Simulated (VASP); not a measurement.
# SnBi4Te (F-43m) in VASP: single point with PBE

Aim: the single point of SnBi4Te with PBE.

Program: VASP 6.6.1. These are calculated values, not measurements. Logs are shortened: lines on timing, memory, paths and dates and some standing lists are left out, and cuts for length are marked.

## 1. The cell of the first run

The structure is cubic, space group F-43m (No. 216). Conventional cell: a = 9.321 Å, b = 9.321 Å, c = 9.321 Å, α = 90.00°, β = 90.00°, γ = 90.00°. Within 5.1 Å of Sn (site symmetry -43m) lie 12 Bi at 3.87 Å and 4 Te at 4.04 Å. Bi (site symmetry 3m) has 6 Bi at 3.24 to 3.35 Å and 3 Te at 3.86 Å and 3 Sn at 3.87 Å within 4.3 Å. Te (site symmetry -43m) has 12 Bi at 3.86 Å and 4 Sn at 4.04 Å within 5.1 Å.

The cell was generated, and may not be a known phase.

## 2. Single point, PBE

File INCAR:

```
SYSTEM = SnBi4Te
PREC = Accurate
ENCUT = 500
EDIFF = 1E-6
ISMEAR = 0
SIGMA = 0.2
LREAL = .False.
LASPH = .True.
NELM = 120
ALGO = Normal
ISIF = 2
LWAVE = .False.
LCHARG = .True.
GGA = PE
LELF = .True.
LVHAR = .True.
NBANDS = 49
GGA_COMPAT = .False.
```

File KPOINTS:

```
Automatic mesh
0
Gamma
  3 3 3
  0 0 0
```

File POSCAR:

```
SnBi4Te
1.0
    0.0000000000      4.6602585519      4.6602585519
    4.6602585519      0.0000000000      4.6602585519
    4.6602585519      4.6602585519      0.0000000000
Sn Bi Te
1 4 1
Direct
    0.7500000000      0.7500000000      0.7500000000
    0.8817465440      0.3727511520      0.3727511520
    0.3727511520      0.3727511520      0.3727511520
    0.3727511520      0.8817465440      0.3727511520
    0.3727511520      0.3727511520      0.8817465440
    0.0000000000      0.0000000000      0.0000000000
```

Potentials or basis: VASP PAW PBE potentials, release 64 (Sn_d, Bi_d, Te).

The run is started by

```
$ cat potpaw_PBE.64/Sn_d/POTCAR potpaw_PBE.64/Bi_d/POTCAR potpaw_PBE.64/Te/POTCAR > POTCAR
$ mpirun -np 1 vasp_std > vasp.out
```

OUTCAR:

```text
SYSTEM = SnBi4Te
   PREC = Accurate
   ENCUT = 500
   EDIFF = 1E-6
   ISMEAR = 0
   LREAL = .False.
   LASPH = .True.
   NELM = 120
   ISIF = 2
   GGA = PE

 ion  position               nearest neighbor table
   1  0.750  0.750  0.750-
   2  0.882  0.373  0.373-   3 3.24   4 3.24   5 3.24   4 3.35   5 3.35   3 3.35
   3  0.373  0.373  0.373-   2 3.24   4 3.24   5 3.24   2 3.35   4 3.35   5 3.35
   4  0.373  0.882  0.373-   2 3.24   3 3.24   5 3.24   2 3.35   5 3.35   3 3.35
   5  0.373  0.373  0.882-   2 3.24   3 3.24   4 3.24   4 3.35   2 3.35   3 3.35
   6  0.000  0.000  0.000-

  LATTYP: Found a face centered cubic cell.
 ALAT       =     9.3205171038

  Lattice vectors:

 A1 = (   0.0000000000,   4.6602585519,   4.6602585519)
 A2 = (   4.6602585519,   0.0000000000,   4.6602585519)
 A3 = (   4.6602585519,   4.6602585519,   0.0000000000)

Analysis of symmetry for initial positions (statically):
=====================================================================
 Subroutine PRICEL returns:
 Original cell was already a primitive cell.

 Routine SETGRP: Setting up the symmetry group for a
 face centered cubic supercell.

 Subroutine GETGRP returns: Found 24 space group operations
 (whereof 24 operations were pure point group operations)
 out of a pool of 48 trial point group operations.

The static configuration has the point symmetry T_d .

Analysis of symmetry for dynamics (positions and initial velocities):
=====================================================================
 Subroutine PRICEL returns:
 Original cell was already a primitive cell.

 Routine SETGRP: Setting up the symmetry group for a
 face centered cubic supercell.

 Subroutine GETGRP returns: Found 24 space group operations
 (whereof 24 operations were pure point group operations)
 out of a pool of 48 trial point group operations.

The dynamic configuration has the point symmetry T_d .

 Subroutine INISYM returns: Found 24 space group operations
 (whereof 24 operations are pure point group operations),
 and found     1 'primitive' translations

----------------------------------------------------------------------------------------

                                     Primitive cell

  volume of cell :     202.4231

  direct lattice vectors                    reciprocal lattice vectors
     0.000000000  4.660258552  4.660258552    -0.107290185  0.107290185  0.107290185
     4.660258552  0.000000000  4.660258552     0.107290185 -0.107290185  0.107290185
     4.660258552  4.660258552  0.000000000     0.107290185  0.107290185 -0.107290185

  length of vectors
     6.590600848  6.590600848  6.590600848     0.185832051  0.185832051  0.185832051

  position of ions in fractional coordinates (direct lattice)
     0.750000000  0.750000000  0.750000000
     0.881746544  0.372751152  0.372751152
     0.372751152  0.372751152  0.372751152
     0.372751152  0.881746544  0.372751152
     0.372751152  0.372751152  0.881746544
     0.000000000  0.000000000  0.000000000

  ion indices of the primitive-cell ions
   primitive index   ion index
                 1           1
                 2           2
                 3           3
                 4           4
                 5           5
                 6           6

----------------------------------------------------------------------------------------

 KPOINTS: Automatic mesh

Automatic generation of k-mesh.
 Grid dimensions read from file:
 generate k-points for:    3    3    3

 Generating k-lattice:

  Cartesian coordinates                     Fractional coordinates (reciprocal lattice)
    -0.035763395  0.035763395  0.035763395     0.333333333  0.000000000  0.000000000
     0.035763395 -0.035763395  0.035763395     0.000000000  0.333333333  0.000000000
     0.035763395  0.035763395 -0.035763395     0.000000000  0.000000000  0.333333333

  Length of vectors
     0.061944017  0.061944017  0.061944017

  Shift w.r.t. Gamma in fractional coordinates (k-lattice)
     0.000000000  0.000000000  0.000000000

 Subroutine IBZKPT returns following result:
 ===========================================

 Found      4 irreducible k-points:

 Following reciprocal coordinates:
            Coordinates               Weight
  0.000000  0.000000  0.000000      1.000000
  0.333333  0.000000  0.000000      8.000000
  0.333333  0.333333  0.000000      6.000000
 -0.333333  0.333333  0.000000     12.000000
   k-points           NKPTS =      4   k-points in BZ     NKDIM =      4   number of bands    NBANDS=     49
   number of dos      NEDOS =    301   number of ions     NIONS =      6
   total plane-waves  NPLWV = 110592
   dimension x,y,z NGX =    48 NGY =   48 NGZ =   48
   dimension x,y,z NGXF=    96 NGYF=   96 NGZF=   96
   ions per type =               1   4   1
   NGX,Y,Z   is equivalent  to a cutoff of  12.11, 12.11, 12.11 a.u.
   NGXF,Y,Z  is equivalent  to a cutoff of  24.22, 24.22, 24.22 a.u.
 SYSTEM =  SnBi4Te
   PREC   = accura    normal or accurate (medium, high low for compatibility)
   ISTART =      0    job   : 0-new  1-cont  2-samecut
   ICHARG =      2    charge: 1-file 2-atom 10-const
   ISPIN  =      1    spin polarized calculation?
   LNONCOLLINEAR =      F non collinear calculations
   LSORBIT =      F    spin-orbit coupling
   LASPH  =      T    aspherical Exc in radial PAW
   ENCUT  =  500.0 eV  36.75 Ry    6.06 a.u.  12.02 12.02 12.02*2*pi/ulx,y,z
   NELM   =    120;   NELMIN=  2; NELMDL= -5     # of ELM steps
   EDIFF  = 0.1E-05   stopping-criterion for ELM
   LREAL  =      F    real-space projection
   EDIFFG = 0.1E-04   stopping-criterion for IOM
   NSW    =      0    number of steps for IOM
   IBRION =     -1    ionic relax: 0-MD 1-quasi-New 2-CG
   NFREE  =      0    steps in history (QN), initial steepest desc. (CG)
   ISIF   =      2    stress and relaxation
   ISYM   =      2    0-nonsym 1-usesym 2-fastsym
   POTIM  = 0.5000    time-step for ionic-motion
   TEBEG  =    0.0;   TEEND  =   0.0 temperature during run
   PSTRESS=    0.0 pullay stress
   NELECT =      80.0000    total number of electrons
   NUPDOWN=      -1.0000    fix difference up-down
   EMIN   =  10.00;   EMAX   =-10.00  energy-range for DOS
   EFERMI =   0.00;   METHOD = LEGACY
   ISMEAR =     0;   SIGMA  =   0.20  broadening in eV -4-tet -1-fermi 0-gaus
   EFERMI_NEDOS =   21; number of points for ismear=-14 and -15
   IALGO  =     38    algorithm
   IMIX   =      4    mixing-type and parameters
     AMIX     =   0.40;   BMIX     =  1.00
     AMIX_MAG =   1.60;   BMIX_MAG =  1.00
  volume/ion in A,a.u.               =      33.74       227.67
  Fermi-wavevector in a.u.,A,eV,Ry     =   1.201392  2.270302 19.637877  1.443343
  Thomas-Fermi vector in A             =   2.337202
   LORBIT       =      0    0 simple, 1 ext, 2 COOP (PROOUT), +10 PAW based schemes
   GGA     = PE    functional components
   LHFCALC =     F    Hartree Fock is set to
   AEXX    =    0.0000 exact exchange contribution
   IVDW    =     0    specifies the selected vdW correction
   LEPSILON=     F    determine dielectric tensor
   LRPA    =     F    only Hartree local field effects (RPA)
 non-spin polarized calculation
 Gauss-broadening in eV      SIGMA  =   0.20
  energy-cutoff  :      500.00
  volume of cell :      202.42
 maximum number of plane-waves:      5157
   NGX = 25   NGY = 25   NGZ = 25

 number of electron      79.9999997 magnetization

 Free energy of the ion-electron system (eV)
  ---------------------------------------------------
  ext. energy  EPLUGINS =         0.00000000
  ---------------------------------------------------
  free energy    TOTEN  =       -20.61001381 eV

  energy without entropy =      -20.49631625  energy(sigma->0) =      -20.55316503

 E-fermi :   6.8184     XC(G=0):  -9.6795

 val. band max:        6.7509034127   @ k =   0.3333   0.3333   0.0000
 cond. band min:       6.9724091933   @ k =   0.3333   0.0000   0.0000
 fundamental gap:      0.2215057806
 Fermi energy:         6.8184269176

 k-point     1 :       0.0000    0.0000    0.0000
  band No.  band energies     occupation
      1     -16.6891      2.00000
      2     -16.6260      2.00000
      3     -16.6260      2.00000
      4     -16.6192      2.00000
      5     -16.6192      2.00000
      6     -16.6192      2.00000
[... 41 lines left out ...]
     48      11.8435      0.00000
     49      11.8500      0.00000

 k-point     2 :       0.3333    0.0000    0.0000
  band No.  band energies     occupation
      1     -16.6571      2.00000
      2     -16.6191      2.00000
      3     -16.6191      2.00000
      4     -16.5911      2.00000
      5     -16.5573      2.00000
      6     -16.5573      2.00000
[... 41 lines left out ...]
     48      11.0323      0.00000
     49      11.0323      0.00000

 k-point     3 :       0.3333    0.3333    0.0000
  band No.  band energies     occupation
      1     -16.6393      2.00000
      2     -16.6167      2.00000
      3     -16.5984      2.00000
      4     -16.5626      2.00000
      5     -16.5626      2.00000
      6     -16.5560      2.00000
[... 41 lines left out ...]
     48      10.7480      0.00000
     49      10.7480      0.00000

 k-point     4 :      -0.3333    0.3333    0.0000
  band No.  band energies     occupation
      1     -16.6276      2.00000
      2     -16.5879      2.00000
      3     -16.5830      2.00000
      4     -16.5665      2.00000
      5     -16.5493      2.00000
      6     -16.5371      2.00000
[... 41 lines left out ...]
     48       9.2632      0.00000
     49      10.5744      0.00000

------------------------ aborting loop because EDIFF is reached ----------------------------------------

  FORCE on cell =-STRESS in cart. coord.  units (eV):
  Direction    XX          YY          ZZ          XY          YZ          ZX
  --------------------------------------------------------------------------------------
  -------------------------------------------------------------------------------------
  Total       -0.6119281     -0.6119281     -0.6119281     -0.0000000     -0.0000000      0.0000000
  in kB       -4.8434072     -4.8434072     -4.8434072     -0.0000000     -0.0000000      0.0000000
  external PRESSURE =      -4.8434072 kB  Pullay stress =       0.0000000 kB

 VOLUME and BASIS-vectors are now :
 -----------------------------------------------------------------------------
  energy-cutoff  :      500.00
  volume of cell :      202.42
      direct lattice vectors                 reciprocal lattice vectors
     0.000000000  4.660258552  4.660258552    -0.107290185  0.107290185  0.107290185
     4.660258552  0.000000000  4.660258552     0.107290185 -0.107290185  0.107290185
     4.660258552  4.660258552  0.000000000     0.107290185  0.107290185 -0.107290185

 POSITION                                       TOTAL-FORCE (eV/Angst)
 -----------------------------------------------------------------------------------
      6.99039      6.99039      6.99039        -0.000000     -0.000000      0.000000
      3.47423      5.84628      5.84628         0.016823     -0.016823     -0.016823
      3.47423      3.47423      3.47423         0.016823      0.016823      0.016823
      5.84628      3.47423      5.84628        -0.016823      0.016823     -0.016823
      5.84628      5.84628      3.47423        -0.016823     -0.016823      0.016823
      0.00000      0.00000      0.00000        -0.000000     -0.000000      0.000000
 -----------------------------------------------------------------------------------
    total drift:                               -0.000001     -0.000001     -0.000001

  FREE ENERGIE OF THE ION-ELECTRON SYSTEM (eV)
  ---------------------------------------------------
  free  energy   TOTEN  =       -20.6100138095 eV

  energy  without entropy=      -20.4963162467  energy(sigma->0) =      -20.55316503
```

It took 56 s on 1 thread of Intel Xeon 8481C, shared host; peak memory 0.33 GiB.

What came out:

| Item | Value |
| --- | --- |
| Free energy | -20.6100 eV |
| Pressure | -0.5 GPa |
| Largest force | 0.029 eV/Å |
| Band gap on the k mesh | zero (bands 40 and 41 overlap by 0.24 eV) |

Forces in eV/Å, atoms in the order of the input:
```
Sn   0.000  0.000  0.000
Bi   0.017 -0.017 -0.017
Bi   0.017  0.017  0.017
Bi  -0.017  0.017 -0.017
Bi  -0.017 -0.017  0.017
Te   0.000  0.000  0.000
```

Caveat: the k points lie up to 0.39 Å⁻¹ apart; spin-orbit coupling is left out, which moves the levels of the heavy elements.

The gap in the log of VASP goes by the Fermi energy; the results here count the filled bands.